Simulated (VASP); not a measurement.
Set up this calculation in VASP 6.6.1, as the native input.

| Property | Result |
| --- | --- |
| Task | single point |
| Functional | PBE |
| Potentials or basis | VASP PAW PBE potentials, release 64 (Si, N) |
| Cutoff | 520 eV |
| k mesh | 6 × 6 × 4 |
| Occupations | fermi-dirac, width 0.02 eV |
| Spin | no spin polarisation |
| Dipole correction | no |
| Further INCAR settings | LREAL = Auto; ALGO = Normal; EDIFF = 1e-07; NBANDS = 84 |

The structure of Si3N4 lies in POSCAR:

```
Si3N4
1.0
    7.7523295384      0.0000000000      0.0000000000
   -3.8761647692      6.7137143188      0.0000000000
    0.0000000000      0.0000000000      5.6193093832
Si N
12 16
Direct
    0.0820409081      0.5695713112      0.1963076213
    0.4875304031      0.9179590919      0.1963076213
    0.9137212673      0.1671593706      0.9884820890
    0.5695713112      0.0820409081      0.6963076213
    0.0862787327      0.2534381033      0.4884820890
    0.1671593706      0.9137212673      0.4884820890
    0.4304286888      0.5124695969      0.1963076213
    0.7465618967      0.8328406294      0.4884820890
    0.9179590919      0.4875304031      0.6963076213
    0.5124695969      0.4304286888      0.6963076213
    0.8328406294      0.7465618967      0.9884820890
    0.2534381033      0.0862787327      0.9884820890
    0.3446659961      0.3902117556      0.4690321716
    0.0455457595      0.6553340039      0.4690321716
    0.3902117556      0.3446659961      0.9690321716
    0.6097882444      0.9544542405      0.4690321716
    0.0000000000      0.0000000000      0.9891472496
    0.9965865239      0.3148100526      0.7349236956
    0.0000000000      0.0000000000      0.4891472496
    0.6666666667      0.3333333333      0.6407436978
    0.6817764713      0.6851899474      0.2349236956
    0.6553340039      0.0455457595      0.9690321716
    0.9544542405      0.6097882444      0.9690321716
    0.3333333333      0.6666666667      0.1407436978
    0.0034134761      0.3182235287      0.2349236956
    0.3182235287      0.0034134761      0.7349236956
    0.6851899474      0.6817764713      0.7349236956
    0.3148100526      0.9965865239      0.2349236956
```

One way to write it, as run:

INCAR

```
SYSTEM = Si3N4
ALGO = Normal
EDIFF = 1E-7
ENCUT = 520
GGA = PE
ISIF = 2
ISMEAR = -1
LASPH = .True.
LCHARG = .False.
LREAL = Auto
LWAVE = .False.
NBANDS = 84
NELM = 60
PREC = Accurate
SIGMA = 0.02
```

KPOINTS

```
k-points
0
Gamma
  6 6 4
  0 0 0
```

Potentials or basis: VASP PAW PBE potentials, release 64 (Si, N).

The run is started by

```console
$ cat potpaw_PBE.64/Si/POTCAR potpaw_PBE.64/N/POTCAR > POTCAR
$ mpirun -np 1 vasp_std > vasp.out
```

Results of the run:

```json
{
 "Pressure": "5.4 GPa",
 "Largest force": "0.145 eV/Å",
 "Band gap on the k mesh": "4.72 eV (least direct gap 4.78 eV)"
}
```

Caveat: the cell stands under pressure.

Wall time 38 min on 1 thread of Intel Xeon 8259CL (shared host), peak memory 0.59 GiB.
